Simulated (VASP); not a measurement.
# Er5Br (P6/mmm) in VASP: notebook, part 2 of 2

VASP 6.6.1. Earlier steps stand in the parts before.

### 3 Relaxation of cell and atoms, PBE

This run uses another cell than the first one, of 30.69 Å³/atom.

INCAR

```
PREC = Accurate
ENCUT = 500
EDIFF = 1E-7
ISMEAR = 0
SIGMA = 0.1
LREAL = False
LASPH = True
NELM = 200
ALGO = Normal
ISIF = 3
LWAVE = False
LCHARG = False
GGA = PE
IBRION = 2
NSW = 90
EDIFFG = -0.04
GGA_COMPAT = False
NELMIN = 4
LMAXMIX = 6
```

KPOINTS

```
Automatic mesh
0
Gamma
  3 3 4
```

POSCAR

```
Er5Br
1.0
    5.8579926879      0.0000000000      0.0000000000
   -2.9289963440      5.0731704829      0.0000000000
    0.0000000000      0.0000000000      6.1957900561
Er Br
5 1
Direct
    0.3333333333      0.6666666667      0.0000000000
    0.6666666667      0.3333333333      0.0000000000
    0.3333333333      0.6666666667      0.5000000000
    0.6666666667      0.3333333333      0.5000000000
    0.0000000000      0.0000000000      0.5000000000
    0.0000000000      0.0000000000      0.0000000000
```

Potentials or basis: VASP PAW PBE potentials, release 64 (Er_3, Br), 4f in core.

Launch:

```sh
$ cat potpaw_PBE.64/Er_3/POTCAR potpaw_PBE.64/Br/POTCAR > POTCAR
$ mpirun -np 1 vasp_std > vasp.out
```

OUTCAR:

```text
PREC = Accurate
   ENCUT = 500
   EDIFF = 1E-7
   ISMEAR = 0
   LREAL = False
   LASPH = True
   NELM = 200
   ISIF = 3
   GGA = PE
   IBRION = 2
   NSW = 90
   EDIFFG = -0.04
   NELMIN = 4

 ion  position               nearest neighbor table
   1  0.333  0.667  0.000-   3 3.10   3 3.10   2 3.38   2 3.38   2 3.38
   2  0.667  0.333  0.000-   4 3.10   4 3.10   1 3.38   1 3.38   1 3.38
   3  0.333  0.667  0.500-   1 3.10   1 3.10   4 3.38   4 3.38   5 3.38   5 3.38   5 3.38   4 3.38

   4  0.667  0.333  0.500-   2 3.10   2 3.10   3 3.38   3 3.38   5 3.38   5 3.38   5 3.38   3 3.38

   5  0.000  0.000  0.500-   6 3.10   6 3.10   3 3.38   4 3.38   4 3.38   3 3.38   4 3.38   3 3.38

   6  0.000  0.000  0.000-   5 3.10   5 3.10

  LATTYP: Found a hexagonal cell.
 ALAT       =     5.8579926879
 C/A-ratio  =     1.0576643547

  Lattice vectors:

 A1 = (   5.8579926879,   0.0000000000,   0.0000000000)
 A2 = (  -2.9289963440,   5.0731704829,   0.0000000000)
 A3 = (   0.0000000000,   0.0000000000,   6.1957900561)

Analysis of symmetry for initial positions (statically):
=====================================================================
 Subroutine PRICEL returns:
 Original cell was already a primitive cell.

 Routine SETGRP: Setting up the symmetry group for a
 hexagonal supercell.

 Subroutine GETGRP returns: Found 24 space group operations
 (whereof 24 operations were pure point group operations)
 out of a pool of 24 trial point group operations.

The static configuration has the point symmetry D_6h.

Analysis of symmetry for dynamics (positions and initial velocities):
=====================================================================
 Subroutine PRICEL returns:
 Original cell was already a primitive cell.

 Routine SETGRP: Setting up the symmetry group for a
 hexagonal supercell.

 Subroutine GETGRP returns: Found 24 space group operations
 (whereof 24 operations were pure point group operations)
 out of a pool of 24 trial point group operations.

The dynamic configuration has the point symmetry D_6h.

 Subroutine INISYM returns: Found 24 space group operations
 (whereof 24 operations are pure point group operations),
 and found     1 'primitive' translations

----------------------------------------------------------------------------------------

                                     Primitive cell

  volume of cell :     184.1302

  direct lattice vectors                    reciprocal lattice vectors
     5.857992688  0.000000000  0.000000000     0.170706939  0.098557697  0.000000000
    -2.928996344  5.073170483  0.000000000     0.000000000  0.197115394  0.000000000
     0.000000000  0.000000000  6.195790056     0.000000000  0.000000000  0.161399917

  length of vectors
[... 115 lines left out ...]

 number of electron      52.0000000 magnetization

 Free energy of the ion-electron system (eV)
  ---------------------------------------------------
  ext. energy  EPLUGINS =         0.00000000
  ---------------------------------------------------
  free energy    TOTEN  =       -22.92735422 eV

  energy without entropy =      -22.85065730  energy(sigma->0) =      -22.88900576

------------------------ aborting loop because EDIFF is reached ----------------------------------------

  FORCE on cell =-STRESS in cart. coord.  units (eV):
  Direction    XX          YY          ZZ          XY          YZ          ZX
  --------------------------------------------------------------------------------------
  -------------------------------------------------------------------------------------
  Total        0.1407356      0.1407356      0.9050747     -0.0000000     -0.0000000      0.0000000
  in kB        1.2245871      1.2245871      7.8753527     -0.0000000     -0.0000000      0.0000000
  external PRESSURE =       3.4415090 kB  Pullay stress =       0.0000000 kB

 VOLUME and BASIS-vectors are now :
 -----------------------------------------------------------------------------
  energy-cutoff  :      500.00
  volume of cell :      184.13
      direct lattice vectors                 reciprocal lattice vectors
     5.857992688  0.000000000  0.000000000     0.170706939  0.098557697  0.000000000
    -2.928996344  5.073170483  0.000000000     0.000000000  0.197115394  0.000000000
     0.000000000  0.000000000  6.195790056     0.000000000  0.000000000  0.161399917

 POSITION                                       TOTAL-FORCE (eV/Angst)
 -----------------------------------------------------------------------------------
     -0.00000      3.38211      0.00000        -0.000000     -0.000000      0.000000
      2.92900      1.69106      0.00000        -0.000000      0.000000      0.000000
     -0.00000      3.38211      3.09790         0.000000      0.000000      0.000000
      2.92900      1.69106      3.09790        -0.000000      0.000000      0.000000
      0.00000      0.00000      3.09790        -0.000000      0.000000      0.000000
      0.00000      0.00000      0.00000         0.000000      0.000000      0.000000
 -----------------------------------------------------------------------------------
    total drift:                               -0.000000      0.000000      0.000000

  FREE ENERGIE OF THE ION-ELECTRON SYSTEM (eV)
  ---------------------------------------------------
  free  energy   TOTEN  =       -22.9273542162 eV

  energy  without entropy=      -22.8506573000  energy(sigma->0) =      -22.88900576

--------------------------------------- Ionic step        2  -------------------------------------------

 number of electron      51.9999997 magnetization

 Free energy of the ion-electron system (eV)
  ---------------------------------------------------
  ext. energy  EPLUGINS =         0.00000000
  ---------------------------------------------------
  free energy    TOTEN  =       -22.93128434 eV

  energy without entropy =      -22.85485874  energy(sigma->0) =      -22.89307154

 E-fermi :   3.1967     XC(G=0):  -9.5959

 val. band max:        3.1955800611   @ k =   0.0000   0.0000   0.2500
 cond. band min:       3.1977156379   @ k =   0.0000   0.0000   0.0000
 fundamental gap:      0.0021355769
 Fermi energy:         3.1967116852

 k-point     1 :       0.0000    0.0000    0.0000
  band No.  band energies     occupation
      1     -22.4132      2.00000
      2     -22.3743      2.00000
      3     -22.3743      2.00000
      4     -22.3251      2.00000
      5     -22.2207      2.00000
      6     -22.1182      2.00000
[... 295 lines left out ...]
     30       3.7999      0.00000
     31       3.7999      0.00000

------------------------ aborting loop because EDIFF is reached ----------------------------------------

  FORCE on cell =-STRESS in cart. coord.  units (eV):
  Direction    XX          YY          ZZ          XY          YZ          ZX
  --------------------------------------------------------------------------------------
  -------------------------------------------------------------------------------------
  Total       -0.0484128     -0.0484128      0.1508151      0.0000000      0.0000000      0.0000000
  in kB       -0.4172673     -0.4172673      1.2998680      0.0000000      0.0000000      0.0000000
  external PRESSURE =       0.1551111 kB  Pullay stress =       0.0000000 kB

 VOLUME and BASIS-vectors are now :
 -----------------------------------------------------------------------------
  energy-cutoff  :      500.00
  volume of cell :      185.89
      direct lattice vectors                 reciprocal lattice vectors
     5.864621456 -0.000000000  0.000000000     0.170513989  0.098446298  0.000000000
    -2.932310728  5.078911165 -0.000000000     0.000000000  0.196892595  0.000000000
     0.000000000 -0.000000000  6.240878063     0.000000000  0.000000000  0.160233863

 POSITION                                       TOTAL-FORCE (eV/Angst)
 -----------------------------------------------------------------------------------
     -0.00000      3.38594     -0.00000        -0.000000     -0.000000     -0.000000
      2.93231      1.69297     -0.00000         0.000000      0.000000      0.000000
     -0.00000      3.38594      3.12044         0.000000     -0.000000      0.000000
      2.93231      1.69297      3.12044        -0.000000      0.000000      0.000000
      5.86462     -0.00000      3.12044        -0.000000      0.000000      0.000000
      0.00000     -0.00000      0.00000        -0.000000     -0.000000      0.000000
 -----------------------------------------------------------------------------------
    total drift:                               -0.000000      0.000000     -0.000000

  FREE ENERGIE OF THE ION-ELECTRON SYSTEM (eV)
  ---------------------------------------------------
  free  energy   TOTEN  =       -22.9312843402 eV

  energy  without entropy=      -22.8548587439  energy(sigma->0) =      -22.89307154

 reached required accuracy - stopping structural energy minimisation
```

Run time: 3 min. Hardware: 1 thread of Intel Xeon Platinum 8375C at 2.90GHz (Ice Lake), shared host; peak memory 0.34 GiB.

What came out:

```
Free energy                           : -22.9313 eV
Relaxed volume                        : 30.98 Å³/atom
Relaxed cell                          : a = 5.865 Å, b = 5.865 Å, c = 6.241 Å, α = 90.00°, β = 90.00°, γ = 120.00°
Space group after relaxing (to 0.1 Å) : P6/mmm (No. 191)
Energy gained by relaxing             : 0.7 meV/atom
Ionic steps                           : 2
Pressure after relaxing               : 0.0 GPa
Band gap on the k mesh                : zero (bands 26 and 27 overlap by 0.49 eV)
```

Stress tensor (GPa, compression positive):
```
-0.04  0.00  0.00
 0.00 -0.04  0.00
 0.00  0.00  0.13
```

Step by step:
```csv
step,energy change (eV),largest force (eV/Å),pressure (GPa),volume (Å³)
1,0.0000,0.0000,0.34,184.13
2,-0.0039,0.0000,0.02,185.89
```

Final structure:
```xyz
6
Lattice="5.8646 0.0000 0.0000 -2.9323 5.0789 0.0000 0.0000 0.0000 6.2409" Properties=species:S:1:pos:R:3 pbc="T T T"
Er    0.0000    3.3859    0.0000
Er    2.9323    1.6930    0.0000
Er    0.0000    3.3859    3.1204
Er    2.9323    1.6930    3.1204
Er    5.8646    0.0000    3.1204
Br    0.0000    0.0000    0.0000
```

Caveat: the k points lie up to 0.41 Å⁻¹ apart in the final cell; spin-orbit coupling is left out, which moves the levels of the heavy elements; the 4f electrons are frozen in the core, so they carry no moment and show no levels; the run has no spin polarisation.

### 4 Relaxation of cell and atoms, PBE

INCAR

```
  PREC = Accurate
  ENCUT = 500
  EDIFF = 1E-7
  ISMEAR = 0
  SIGMA = 0.1
  LREAL = F
  LASPH = T
  NELM = 200
  ALGO = Normal
  ISIF = 3
  LWAVE = F
  LCHARG = F
  GGA = PE
  IBRION = 2
  NSW = 100
  EDIFFG = -0.01
  GGA_COMPAT = F
  NELMIN = 4
  LMAXMIX = 6
```

KPOINTS

```
regular mesh
0
Gamma
  6 6 6
```

Changes to POSCAR since step 3:

```diff
@@ -2,5 +2,5 @@
 1.0
-    5.8579926879      0.0000000000      0.0000000000
-   -2.9289963440      5.0731704829      0.0000000000
-    0.0000000000      0.0000000000      6.1957900561
+    5.8524816295      0.0000000000      0.0000000000
+   -2.9262408147      5.0683977663      0.0000000000
+    0.0000000000      0.0000000000      6.2358400753
 Er Br
```

Potentials or basis: VASP PAW PBE potentials, release 64 (Er_3, Br), 4f in core.

Launch:

```sh
$ cat potpaw_PBE.64/Er_3/POTCAR potpaw_PBE.64/Br/POTCAR > POTCAR
$ mpirun -np 1 vasp_std > vasp.out
```

OUTCAR:

```text
PREC = Accurate
   ENCUT = 500
   EDIFF = 1E-7
   ISMEAR = 0
   LREAL = F
   LASPH = T
   NELM = 200
   ISIF = 3
   GGA = PE
   IBRION = 2
   NSW = 100
   EDIFFG = -0.01
   NELMIN = 4

 ion  position               nearest neighbor table
   1  0.333  0.667  0.000-   3 3.12   3 3.12   2 3.38   2 3.38   2 3.38
   2  0.667  0.333  0.000-   4 3.12   4 3.12   1 3.38   1 3.38   1 3.38
   3  0.333  0.667  0.500-   1 3.12   1 3.12   5 3.38   4 3.38   4 3.38   5 3.38   5 3.38   4 3.38

[... 1080 lines left out ...]
  -------------------------------------------------------------------------------------
  Total        0.0304158      0.0304158     -0.0108197      0.0000000     -0.0000000     -0.0000000
  in kB        0.2616184      0.2616184     -0.0930649      0.0000000     -0.0000000     -0.0000000
  external PRESSURE =       0.1433906 kB  Pullay stress =       0.0000000 kB

 VOLUME and BASIS-vectors are now :
 -----------------------------------------------------------------------------
  energy-cutoff  :      500.00
  volume of cell :      186.27
      direct lattice vectors                 reciprocal lattice vectors
     5.866383927  0.000000000  0.000000000     0.170462761  0.098416721  0.000000000
    -2.933191964  5.080437509 -0.000000000    -0.000000000  0.196833442  0.000000000
     0.000000000 -0.000000000  6.249852874    -0.000000000  0.000000000  0.160003767

 POSITION                                       TOTAL-FORCE (eV/Angst)
 -----------------------------------------------------------------------------------
     -0.00000      3.38696      6.24985         0.000000     -0.000000     -0.000000
      2.93319      1.69348      0.00000        -0.000000      0.000000      0.000000
     -0.00000      3.38696      3.12493        -0.000000      0.000000     -0.000000
      2.93319      1.69348      3.12493         0.000000     -0.000000      0.000000
      5.86638      0.00000      3.12493        -0.000000     -0.000000      0.000000
      5.86638      0.00000      0.00000        -0.000000      0.000000      0.000000
 -----------------------------------------------------------------------------------
    total drift:                               -0.000000      0.000000      0.000000

  FREE ENERGIE OF THE ION-ELECTRON SYSTEM (eV)
  ---------------------------------------------------
  free  energy   TOTEN  =       -22.9501937295 eV

  energy  without entropy=      -22.8837839557  energy(sigma->0) =      -22.91698884

 reached required accuracy - stopping structural energy minimisation
```

OSZICAR:

```text
N       E                     dE             d eps       ncg     rms          rms(c)
DAV:   1     0.371098930021E+03    0.37110E+03   -0.22144E+04  2964   0.160E+03
DAV:   2     0.204960513714E+02   -0.35060E+03   -0.34599E+03  2920   0.107E+03
DAV:   3    -0.162082104744E+02   -0.36704E+02   -0.34992E+02  2948   0.258E+02
DAV:   4    -0.227364374362E+02   -0.65282E+01   -0.62391E+01  3040   0.706E+01
[... 22 lines left out ...]
DAV:   5    -0.229501960133E+02    0.83374E-05   -0.17644E-04  3041   0.162E-01    0.429E-02
DAV:   6    -0.229501937499E+02    0.22634E-05   -0.62916E-05  2944   0.756E-02    0.157E-02
DAV:   7    -0.229501935752E+02    0.17472E-06   -0.90493E-06  2992   0.297E-02    0.623E-03
DAV:   8    -0.229501936608E+02   -0.85575E-07   -0.11966E-06  2425   0.122E-02    0.179E-03
DAV:   9    -0.229501937295E+02   -0.68703E-07   -0.11431E-07  1480   0.624E-03
   2 F= -.22950194E+02 E0= -.22916989E+02  d E =-.107518E-02
```

CONTCAR:

```text
Er5Br
   1.00000000000000
     5.8663839272985951    0.0000000000001372    0.0000000000000000
    -2.9331919635990600    5.0804375093642866   -0.0000000000000000
     0.0000000000000000   -0.0000000000000000    6.2498528742011841
  Er              Br
     5     1
Direct
     0.3333333332999970    0.6666666667000030    1.0000000000000000
     0.6666666667000030    0.3333333332999970    0.0000000000000000
     0.3333333332999970    0.6666666667000030    0.5000000000000000
     0.6666666667000030    0.3333333332999970    0.5000000000000000
     1.0000000000000000    0.0000000000000000    0.5000000000000000
     1.0000000000000000    0.0000000000000000    0.0000000000000000

  0.00000000E+00  0.00000000E+00  0.00000000E+00
  0.00000000E+00  0.00000000E+00  0.00000000E+00
  0.00000000E+00  0.00000000E+00  0.00000000E+00
  0.00000000E+00  0.00000000E+00  0.00000000E+00
  0.00000000E+00  0.00000000E+00  0.00000000E+00
  0.00000000E+00  0.00000000E+00  0.00000000E+00
```

It took 7 min on 1 thread of Intel Xeon Platinum 8375C at 2.90GHz (Ice Lake), shared host; peak memory 0.41 GiB.

What came out:

- Free energy: -22.9502 eV
- Relaxed volume: 31.04 Å³/atom
- Relaxed cell: a = 5.866 Å, b = 5.866 Å, c = 6.250 Å, α = 90.00°, β = 90.00°, γ = 120.00°
- Space group after relaxing (to 0.1 Å): P6/mmm (No. 191)
- Energy gained by relaxing: 0.2 meV/atom
- Ionic steps: 2
- Pressure after relaxing: 0.0 GPa
- Band gap on the k mesh: zero (bands 26 and 27 overlap by 0.49 eV)

The path:
```
step  energy change (eV)  largest force (eV/Å)  pressure (GPa)  volume (Å³)
   1              0.0000                0.0000            0.25       184.97
   2             -0.0011                0.0000            0.01       186.27
```

Final structure:
```
CELL_PARAMETERS angstrom
5.86638 0.00000 0.00000
-2.93319 5.08044 0.00000
0.00000 0.00000 6.24985
ATOMIC_POSITIONS crystal
Er 0.33333 0.66667 0.00000
Er 0.66667 0.33333 0.00000
Er 0.33333 0.66667 0.50000
Er 0.66667 0.33333 0.50000
Er 0.00000 0.00000 0.50000
Br 0.00000 0.00000 0.00000
```

Levels at points of the mesh, in eV from the Fermi level:
```csv
k point,band 22,band 23,band 24,band 25,band 26,band 27,band 28,band 29,band 30,band 31
"(0.00, 0.00, 0.00)",-0.75,-0.75,-0.66,-0.27,-0.01,-0.01,0.03,0.03,0.82,0.82
"(0.50, 0.00, 0.00)",-1.64,-1.55,-0.70,-0.52,-0.18,0.07,0.09,0.14,0.51,1.04
"(0.00, 0.00, 0.50)",-0.38,-0.38,-0.04,-0.04,0.26,0.26,0.83,0.90,1.28,1.28
"(0.50, 0.00, 0.50)",-1.35,-1.21,-0.70,-0.47,-0.32,0.13,0.56,0.83,1.09,1.35
```

Caveat: spin-orbit coupling is left out, which moves the levels of the heavy elements; the 4f electrons are frozen in the core, so they carry no moment and show no levels; the run has no spin polarisation. Spin polarisation is off, so any magnetic state and its effect on volume and gap are missing.

### 5 The runs side by side

| task | cell | k mesh | gap on the mesh (eV) | pressure (GPa) | relaxed volume (Å³/atom) |
| --- | --- | --- | --- | --- | --- |
| single point | a = 5.852, b = 5.852, c = 6.236 Å, angles 90.0, 90.0, 120.0°, 6 atoms | 6 × 6 × 6 | none | 0.2 | - |
| relaxation of cell and atoms | relaxed from a = 5.858, b = 5.858, c = 6.196 Å, angles 90.0, 90.0, 120.0°, 6 atoms | 3 × 3 × 4 | none | 0.0 | 30.98 |
| relaxation of cell and atoms | relaxed from a = 5.852, b = 5.852, c = 6.236 Å, angles 90.0, 90.0, 120.0°, 6 atoms | 6 × 6 × 6 | none | 0.0 | 31.04 |

Alike in all rows: level PBE; potentials or basis VASP PAW PBE potentials, release 64 (Er_3, Br), 4f in core; no spin polarisation; cutoff (eV) 500; smearing gaussian 0.1 eV.

Caveats: some runs use coarse meshes; spin-orbit coupling is left out, which moves the levels of the heavy elements; the 4f electrons are frozen in the core, so they carry no moment and show no levels; the run has no spin polarisation.

Total energies depend on the potentials used, so only differences within one code and one set of settings carry meaning.
